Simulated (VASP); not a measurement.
# PbSe (Fm-3m) in VASP: further runs

Runs on PbSe. Level: LDA. Tasks: single point.

Program: VASP 6.6.1. These are calculated values, not measurements. Logs are shortened: lines on timing, memory, paths and dates and some standing lists are left out, and cuts for length are marked.

## Step 1: The cell of the first run

Symmetry: Fm-3m, No. 225, cubic system. The conventional cell has a = 6.120 Å, b = 6.120 Å, c = 6.120 Å, α = 90.00°, β = 90.00°, γ = 90.00°. Pb (site symmetry m-3m) has 6 Se at 3.06 Å within 4.0 Å. Se (site symmetry m-3m) has 6 Pb at 3.06 Å within 4.0 Å.

## Step 2: Single point, LDA

Input file INCAR:

```
ALGO = Normal
EDIFF = 1E-6
ENCUT = 500
GGA_COMPAT = F
ISIF = 2
ISMEAR = 0
LASPH = T
LCHARG = F
LREAL = F
LWAVE = F
NBANDS = 17
NELM = 120
PREC = Accurate
SIGMA = 0.1
```

Input file KPOINTS:

```
k-points
0
Gamma
  6 6 6
```

Input file POSCAR:

```
PbSe
1.0
    0.0000000000      3.0600000000      3.0600000000
    3.0600000000      0.0000000000      3.0600000000
    3.0600000000      3.0600000000      0.0000000000
Pb Se
1 1
Direct
    0.0000000000      0.0000000000      0.0000000000
    0.5000000000      0.5000000000      0.5000000000
```

Potentials or basis: VASP PAW LDA potentials, release 64 (Pb_d, Se).

The run is started by

```console
$ cat potpaw_LDA.64/Pb_d/POTCAR potpaw_LDA.64/Se/POTCAR > POTCAR
$ mpirun -np 1 vasp_std > vasp.out
```

OUTCAR:

```text
EDIFF = 1E-6
   ENCUT = 500
   ISIF = 2
   ISMEAR = 0
   LASPH = T
   LREAL = F
   NELM = 120
   PREC = Accurate

 ion  position               nearest neighbor table
   1  0.000  0.000  0.000-   2 3.06   2 3.06   2 3.06   2 3.06   2 3.06   2 3.06
   2  0.500  0.500  0.500-   1 3.06   1 3.06   1 3.06   1 3.06   1 3.06   1 3.06

  LATTYP: Found a face centered cubic cell.
 ALAT       =     6.1200000000

  Lattice vectors:

 A1 = (   0.0000000000,   3.0600000000,   3.0600000000)
 A2 = (   3.0600000000,   0.0000000000,   3.0600000000)
 A3 = (   3.0600000000,   3.0600000000,   0.0000000000)

Analysis of symmetry for initial positions (statically):
=====================================================================
 Subroutine PRICEL returns:
 Original cell was already a primitive cell.

 Routine SETGRP: Setting up the symmetry group for a
 face centered cubic supercell.

 Subroutine GETGRP returns: Found 48 space group operations
 (whereof 48 operations were pure point group operations)
 out of a pool of 48 trial point group operations.

The static configuration has the point symmetry O_h .

Analysis of symmetry for dynamics (positions and initial velocities):
=====================================================================
 Subroutine PRICEL returns:
 Original cell was already a primitive cell.

 Routine SETGRP: Setting up the symmetry group for a
 face centered cubic supercell.

 Subroutine GETGRP returns: Found 48 space group operations
 (whereof 48 operations were pure point group operations)
 out of a pool of 48 trial point group operations.

The dynamic configuration has the point symmetry O_h .

 Subroutine INISYM returns: Found 48 space group operations
 (whereof 48 operations are pure point group operations),
 and found     1 'primitive' translations

----------------------------------------------------------------------------------------

                                     Primitive cell

  volume of cell :      57.3052

  direct lattice vectors                    reciprocal lattice vectors
     0.000000000  3.060000000  3.060000000    -0.163398693  0.163398693  0.163398693
     3.060000000  0.000000000  3.060000000     0.163398693 -0.163398693  0.163398693
     3.060000000  3.060000000  0.000000000     0.163398693  0.163398693 -0.163398693

  length of vectors
     4.327493501  4.327493501  4.327493501     0.283014838  0.283014838  0.283014838

  position of ions in fractional coordinates (direct lattice)
     0.000000000  0.000000000  0.000000000
     0.500000000  0.500000000  0.500000000

  ion indices of the primitive-cell ions
   primitive index   ion index
                 1           1
                 2           2

----------------------------------------------------------------------------------------

 KPOINTS: k-points

Automatic generation of k-mesh.
 Grid dimensions read from file:
 generate k-points for:    6    6    6

 Generating k-lattice:

  Cartesian coordinates                     Fractional coordinates (reciprocal lattice)
    -0.027233115  0.027233115  0.027233115     0.166666667  0.000000000  0.000000000
     0.027233115 -0.027233115  0.027233115     0.000000000  0.166666667  0.000000000
     0.027233115  0.027233115 -0.027233115     0.000000000  0.000000000  0.166666667

  Length of vectors
     0.047169140  0.047169140  0.047169140

  Shift w.r.t. Gamma in fractional coordinates (k-lattice)
     0.000000000  0.000000000  0.000000000

 Subroutine IBZKPT returns following result:
 ===========================================

 Found     16 irreducible k-points:

 Following reciprocal coordinates:
            Coordinates               Weight
  0.000000  0.000000  0.000000      1.000000
  0.166667  0.000000  0.000000      8.000000
  0.333333  0.000000  0.000000      8.000000
  0.500000  0.000000  0.000000      4.000000
  0.166667  0.166667  0.000000      6.000000
  0.333333  0.166667  0.000000     24.000000
[... 8 lines left out ...]
 -0.333333  0.333333  0.166667     24.000000
 -0.333333  0.500000  0.166667     12.000000
   k-points           NKPTS =     16   k-points in BZ     NKDIM =     16   number of bands    NBANDS=     17
   number of dos      NEDOS =    301   number of ions     NIONS =      2
   total plane-waves  NPLWV =  32768
   dimension x,y,z NGX =    32 NGY =   32 NGZ =   32
   dimension x,y,z NGXF=    64 NGYF=   64 NGZF=   64
   ions per type =               1   1
   NGX,Y,Z   is equivalent  to a cutoff of  12.29, 12.29, 12.29 a.u.
   NGXF,Y,Z  is equivalent  to a cutoff of  24.59, 24.59, 24.59 a.u.
 SYSTEM =  unknown system
   PREC   = accura    normal or accurate (medium, high low for compatibility)
   ISTART =      0    job   : 0-new  1-cont  2-samecut
   ICHARG =      2    charge: 1-file 2-atom 10-const
   ISPIN  =      1    spin polarized calculation?
   LNONCOLLINEAR =      F non collinear calculations
   LSORBIT =      F    spin-orbit coupling
   LASPH  =      T    aspherical Exc in radial PAW
   ENCUT  =  500.0 eV  36.75 Ry    6.06 a.u.   7.89  7.89  7.89*2*pi/ulx,y,z
   NELM   =    120;   NELMIN=  2; NELMDL= -5     # of ELM steps
   EDIFF  = 0.1E-05   stopping-criterion for ELM
   LREAL  =      F    real-space projection
   EDIFFG = 0.1E-04   stopping-criterion for IOM
   NSW    =      0    number of steps for IOM
   IBRION =     -1    ionic relax: 0-MD 1-quasi-New 2-CG
   NFREE  =      0    steps in history (QN), initial steepest desc. (CG)
   ISIF   =      2    stress and relaxation
   ISYM   =      2    0-nonsym 1-usesym 2-fastsym
   POTIM  = 0.5000    time-step for ionic-motion
   TEBEG  =    0.0;   TEEND  =   0.0 temperature during run
   PSTRESS=    0.0 pullay stress
   NELECT =      20.0000    total number of electrons
   NUPDOWN=      -1.0000    fix difference up-down
   EMIN   =  10.00;   EMAX   =-10.00  energy-range for DOS
   EFERMI =   0.00;   METHOD = LEGACY
   ISMEAR =     0;   SIGMA  =   0.10  broadening in eV -4-tet -1-fermi 0-gaus
   EFERMI_NEDOS =   21; number of points for ismear=-14 and -15
   IALGO  =     38    algorithm
   IMIX   =      4    mixing-type and parameters
     AMIX     =   0.40;   BMIX     =  1.00
     AMIX_MAG =   1.60;   BMIX_MAG =  1.00
  volume/ion in A,a.u.               =      28.65       193.36
  Fermi-wavevector in a.u.,A,eV,Ry     =   1.152622  2.178139 18.075836  1.328536
  Thomas-Fermi vector in A             =   2.289271
   LORBIT       =      0    0 simple, 1 ext, 2 COOP (PROOUT), +10 PAW based schemes
   GGA     = CA    functional components
   LHFCALC =     F    Hartree Fock is set to
   AEXX    =    0.0000 exact exchange contribution
   IVDW    =     0    specifies the selected vdW correction
   LEPSILON=     F    determine dielectric tensor
   LRPA    =     F    only Hartree local field effects (RPA)
 non-spin polarized calculation
 Gauss-broadening in eV      SIGMA  =   0.10
  energy-cutoff  :      500.00
  volume of cell :       57.31
 maximum number of plane-waves:      1464
   NGX = 15   NGY = 15   NGZ = 15

 number of electron      19.9999997 magnetization

 Free energy of the ion-electron system (eV)
  ---------------------------------------------------
  ext. energy  EPLUGINS =         0.00000000
  ---------------------------------------------------
  free energy    TOTEN  =        -9.44962498 eV

  energy without entropy =       -9.44854525  energy(sigma->0) =       -9.44908511

 E-fermi :   4.9949     XC(G=0):  -9.8495

 val. band max:        4.9136301715   @ k =   0.5000   0.0000   0.0000
 cond. band min:       5.0761429808   @ k =   0.5000   0.0000   0.0000
 fundamental gap:      0.1625128093
 Fermi energy:         4.9948865758

 k-point     1 :       0.0000    0.0000    0.0000
  band No.  band energies     occupation
      1     -11.8636      2.00000
      2     -11.8636      2.00000
      3     -11.8614      2.00000
      4     -11.8614      2.00000
      5     -11.8614      2.00000
      6      -8.7082      2.00000
[... 9 lines left out ...]
     16      11.3891      0.00000
     17      12.9368      0.00000

 k-point     2 :       0.1667    0.0000    0.0000
  band No.  band energies     occupation
      1     -11.8695      2.00000
      2     -11.8695      2.00000
      3     -11.8604      2.00000
      4     -11.8533      2.00000
      5     -11.8533      2.00000
      6      -8.4999      2.00000
[... 9 lines left out ...]
     16      11.9672      0.00000
     17      14.6953      0.00000

 k-point     3 :       0.3333    0.0000    0.0000
  band No.  band energies     occupation
      1     -11.8818      2.00000
      2     -11.8818      2.00000
      3     -11.8590      2.00000
      4     -11.8363      2.00000
      5     -11.8363      2.00000
      6      -7.9821      2.00000
[... 9 lines left out ...]
     16      13.4250      0.00000
     17      16.6139      0.00000

 k-point     4 :       0.5000    0.0000    0.0000
  band No.  band energies     occupation
      1     -11.8880      2.00000
      2     -11.8880      2.00000
      3     -11.8585      2.00000
      4     -11.8278      2.00000
      5     -11.8278      2.00000
      6      -7.6332      2.00000
[... 9 lines left out ...]
     16      15.0604      0.00000
     17      15.0604      0.00000
[... 183 lines left out ...]
      1     -11.9304      2.00000
      2     -11.8661      2.00000
      3     -11.8618      2.00000
      4     -11.8332      2.00000
      5     -11.8278      2.00000
      6      -7.5819      2.00000
[... 9 lines left out ...]
     16      15.1141      0.00000
     17      15.4734      0.00000

 k-point    15 :      -0.3333    0.3333    0.1667
  band No.  band energies     occupation
      1     -11.9398      2.00000
      2     -11.8697      2.00000
      3     -11.8486      2.00000
      4     -11.8448      2.00000
      5     -11.8211      2.00000
      6      -7.3357      2.00000
[... 9 lines left out ...]
     16      16.2754      0.00000
     17      16.2857      0.00000

 k-point    16 :      -0.3333    0.5000    0.1667
  band No.  band energies     occupation
      1     -11.9685      2.00000
      2     -11.8647      2.00000
      3     -11.8576      2.00000
      4     -11.8323      2.00000
      5     -11.8153      2.00000
      6      -7.2370      2.00000
[... 9 lines left out ...]
     16      16.5578      0.00000
     17      17.6001      0.00000

------------------------ aborting loop because EDIFF is reached ----------------------------------------

  FORCE on cell =-STRESS in cart. coord.  units (eV):
  Direction    XX          YY          ZZ          XY          YZ          ZX
  --------------------------------------------------------------------------------------
  -------------------------------------------------------------------------------------
  Total       -0.7391296     -0.7391296     -0.7391296      0.0000000      0.0000000     -0.0000000
  in kB      -20.6650705    -20.6650705    -20.6650705      0.0000000      0.0000000     -0.0000000
  external PRESSURE =     -20.6650705 kB  Pullay stress =       0.0000000 kB

 VOLUME and BASIS-vectors are now :
 -----------------------------------------------------------------------------
  energy-cutoff  :      500.00
  volume of cell :       57.31
      direct lattice vectors                 reciprocal lattice vectors
     0.000000000  3.060000000  3.060000000    -0.163398693  0.163398693  0.163398693
     3.060000000  0.000000000  3.060000000     0.163398693 -0.163398693  0.163398693
     3.060000000  3.060000000  0.000000000     0.163398693  0.163398693 -0.163398693

 POSITION                                       TOTAL-FORCE (eV/Angst)
 -----------------------------------------------------------------------------------
      0.00000      0.00000      0.00000         0.000000      0.000000      0.000000
      3.06000      3.06000      3.06000        -0.000000     -0.000000     -0.000000
 -----------------------------------------------------------------------------------
    total drift:                                0.000000     -0.000000     -0.000000

  FREE ENERGIE OF THE ION-ELECTRON SYSTEM (eV)
  ---------------------------------------------------
  free  energy   TOTEN  =        -9.4496249755 eV

  energy  without entropy=       -9.4485452487  energy(sigma->0) =       -9.44908511
```

Run time: 20 s. Hardware: 1 thread of Intel Xeon 8481C, shared host; peak memory 0.15 GiB.

Results:

- Free energy: -9.4496 eV
- Pressure: -2.1 GPa
- Band gap on the k mesh: 0.16 eV

Caveat: spin-orbit coupling is left out, which moves the levels of the heavy elements.

## Step 3: Single point, LDA

This run uses another cell than the first one, of 27.57 Å³/atom.

Input file INCAR:

```
SYSTEM = PbSe
  ALGO = Normal
  EDIFF = 1E-6
  ENCUT = 500
  GGA = CA
  GGA_COMPAT = .False.
  ISIF = 2
  ISMEAR = 0
  LASPH = .True.
  LCHARG = .False.
  LREAL = .False.
  LWAVE = .False.
  NBANDS = 17
  NELM = 120
  PREC = Accurate
  SIGMA = 0.01
```

Input file KPOINTS:

```
k-points
0
Gamma
  10 10 10
  0 0 0
```

Input file POSCAR:

```
PbSe
1.0
    0.0000000000      3.0209146061      3.0209146061
    3.0209146061      0.0000000000      3.0209146061
    3.0209146061      3.0209146061      0.0000000000
Pb Se
1 1
Direct
    0.0000000000      0.0000000000      0.0000000000
    0.5000000000      0.5000000000      0.5000000000
```

Potentials or basis: VASP PAW LDA potentials, release 64 (Pb_d, Se).

The run is started by

```console
$ cat potpaw_LDA.64/Pb_d/POTCAR potpaw_LDA.64/Se/POTCAR > POTCAR
$ mpirun -np 1 vasp_std > vasp.out
```

Run time: 15 s. Hardware: 1 thread of Intel Xeon 8481C, shared host; peak memory 0.18 GiB.

Results (log left out):

```
Free energy            : -9.4570 eV
Pressure               : 0.1 GPa
Band gap on the k mesh : 0.03 eV
```

Levels at points of the mesh, in eV from the valence-band top:
```tsv
k point	band 6	band 7	band 8	band 9	band 10	band 11	band 12	band 13	band 14	band 15
(0.00, 0.00, 0.00)	-13.99	-6.36	-2.09	-2.09	-2.09	4.65	4.65	4.65	6.35	6.35
(0.50, 0.00, 0.00)	-12.82	-9.13	-1.63	-1.63	0.00	0.03	1.48	1.48	8.42	10.08
(0.50, 0.50, 0.00)	-12.38	-7.56	-5.39	-3.53	-3.53	3.41	5.62	5.62	6.07	11.39
```

Caveat: spin-orbit coupling is left out, which moves the levels of the heavy elements. A k mesh can miss the band edges.
